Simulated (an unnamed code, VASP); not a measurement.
# La4TaO in VASP and in the unnamed code

The input INCAR:

```
SYSTEM = La4TaO
PREC = Accurate
ENCUT = 600
EDIFF = 1E-6
ISMEAR = 0
SIGMA = 0.1
LREAL = .False.
LASPH = .True.
NELM = 60
ALGO = Normal
ISIF = 3
LWAVE = .False.
LCHARG = .False.
GGA = PE
IBRION = 2
NSW = 90
EDIFFG = -0.04
```

File KPOINTS:

```
regular mesh
0
Gamma
  4 4 4
  0 0 0
```

File POSCAR:

```
La4TaO
1.0
    0.0000000000      4.1817696300      4.1817696300
    4.1817696300      0.0000000000      4.1817696300
    4.1817696300      4.1817696300      0.0000000000
La Ta O
4 1 1
Direct
    0.6250080000      0.6250080000      0.6250080000
    0.6250080000      0.1249760000      0.6250080000
    0.1249760000      0.6250080000      0.6250080000
    0.6250080000      0.6250080000      0.1249760000
    0.2500000000      0.2500000000      0.2500000000
    0.0000000000      0.0000000000      0.0000000000
```

Input for the unnamed code:

```yaml
crystal:
  lattice:
    - [0.0, 4.18176963, 4.18176963]
    - [4.18176963, 0.0, 4.18176963]
    - [4.18176963, 4.18176963, 0.0]
  atoms:
    - { symbol: La, position: [0.625008, 0.625008, 0.625008] }
    - { symbol: La, position: [0.625008, 0.124976, 0.625008] }
    - { symbol: La, position: [0.124976, 0.625008, 0.625008] }
    - { symbol: La, position: [0.625008, 0.625008, 0.124976] }
    - { symbol: Ta, position: [0.25, 0.25, 0.25] }
    - { symbol: O, position: [0.0, 0.0, 0.0] }
basis:
  ecutwfc: 420
kpoints:
  mp_grid: { grid: [4, 4, 4] }
hamiltonian:
  xc: pbe
scf:
  occupations: { method: gaussian, width: 0.1 }
  lower_state_search: "off"
output:
  forces: true
  stress: true
  eigenvalues: true
relax:
  adjacent_minimum: "off"
  f_tol: 0.04
  max_steps: 70
  cell: { stress_tol: 0.4 }
```

Change from the starting cell: species swapped into the YbNi4Au type (F-43m, No. 216).

Alike in both runs: task relaxation of cell and atoms; functional PBE; k mesh 4 × 4 × 4; occupations gaussian, width 0.1 eV; no spin polarisation.

|  | VASP | unnamed code |
| --- | --- | --- |
| version | VASP 6.6.1 | unnamed code |
| potentials or method | VASP PAW PBE potentials, release 64 (La, Ta_pv, O), cutoff 600 eV | scalar-relativistic, plane waves, PAW |
| valence electrons in the cell | 61 | 63 |

```csv
,VASP,unnamed code,unnamed code less VASP
"gap on the k mesh at the Fermi level, each at its own relaxed structure (eV)",none,none,-
relaxed volume (Å³/atom),28.33,28.15,-0.181
relaxed length of the cell vector where the two differ most in proportion (Å),6.218,6.205,-0.0133
```

A gap of «none» marks a metal or a gap that the smearing closes. VASP's potentials hold 61 valence electrons a cell and the unnamed code's 63, so a difference there can come from the potentials and not from the codes.

Spin-orbit coupling is off throughout. Noted on VASP's run: the volume moved by over 15 %.

Cost of the runs:

|  | VASP | unnamed code |
| --- | --- | --- |
| wall time | not given | 19 s |
| run on | 1 core | 1 thread |
| processor | Intel Xeon 8259CL | Arm Neoverse V2 |
| launch command | `mpirun -np 1 vasp_std > vasp.out` | `dft run input.yaml --threads 1 --pin off --max-ram 2560MiB --backend cpu --events-out ev --progress --plain --runs-dir out` |

Each time is that of a single run on a host shared with other jobs, which can slow it. The unnamed code's time covers its whole relaxation, of 4 steps. The unnamed code was a development build. These times show the scale of the cost.
